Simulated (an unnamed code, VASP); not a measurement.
# PtS2: VASP beside the unnamed code

Contents of INCAR:

```
ALGO = Normal
EDIFF = 1E-7
EDIFFG = -0.01
ENCUT = 520
GGA = PE
IBRION = 2
ISIF = 2
ISMEAR = 0
LASPH = T
LCHARG = F
LREAL = F
LWAVE = F
NELM = 80
NSW = 50
PREC = Accurate
SIGMA = 0.05
```

KPOINTS

```
k-points
0
Gamma
  9 9 4
```

File POSCAR:

```
PtS2
1.0
    3.5765911006      0.0000000000      0.0000000000
   -1.7882955503      3.0974187520      0.0000000000
    0.0000000000      0.0000000000      6.6591000000
Pt S
1 2
Direct
    0.0000000000      0.0000000000      0.0000000000
    0.3333333333      0.6666666667      0.1889525212
    0.6666666667      0.3333333333      0.8110474788
```

Input for the unnamed code:

```yaml
crystal:
  lattice:
    - [3.5765911006, 0.0, 0.0]
    - [-1.7882955503, 3.097418752, 0.0]
    - [0.0, 0.0, 6.6591]
  atoms:
    - { symbol: Pt, position: [0.0, 0.0, 0.0] }
    - { symbol: S, position: [0.3333333333, 0.6666666667, 0.1889525212] }
    - { symbol: S, position: [0.6666666667, 0.3333333333, 0.8110474788] }
basis:
  ecutwfc: 420
kpoints:
  mp_grid: { grid: [9, 9, 4] }
hamiltonian:
  xc: pbe
  pseudopotentials: { kind: paw }
scf:
  occupations: { method: gaussian, width: 0.05 }
output:
  forces: true
  stress: true
  eigenvalues: true
relax:
  adjacent_minimum: "off"
  f_tol: 0.01
  max_steps: 30
```

Alike in both runs: task relaxation of the atoms; functional PBE; k mesh 9 × 9 × 4; occupations gaussian, width 0.05 eV; no spin polarisation.

|  | VASP | unnamed code |
| --- | --- | --- |
| version | VASP 6.6.1 | unnamed code |
| potentials or method | VASP PAW PBE potentials, release 64 (Pt, S) | scalar-relativistic, plane waves, PAW |
| plane-wave cutoff (eV) | 520 | 420 |
| valence electrons in the cell | 22 | 30 |

VASP gave:

```
gap on the k mesh at the Fermi level, each at its own relaxed structure (eV) : 1.62
```

Estimate the unnamed code's values.

gap on the k mesh at the Fermi level, each at its own relaxed structure (eV): 1.61.

VASP's potentials hold 22 valence electrons a cell and the unnamed code's 30, so a difference there can come from the potentials and not from the codes. The unnamed code's warnings: stress scf threshold loose.

Neither program's run includes spin-orbit coupling.

Time and hardware:

|  | VASP | unnamed code |
| --- | --- | --- |
| wall time | not given | 20 s |
| run on | 1 core | 1 thread |
| processor | Intel Xeon (Emerald Rapids) | Arm Neoverse N1 |
| launch command | `mpirun -np 1 vasp_std > vasp.out` | `dft run input.yaml --threads 1 --pin off --max-ram 2048MiB --backend cpu --events-out ev --progress --plain --runs-dir out` |

Each time is that of a single run on a shared host, so it is rough. The unnamed code's time covers its whole relaxation, of 4 steps. The unnamed code was a development build. These times show the scale of the cost.
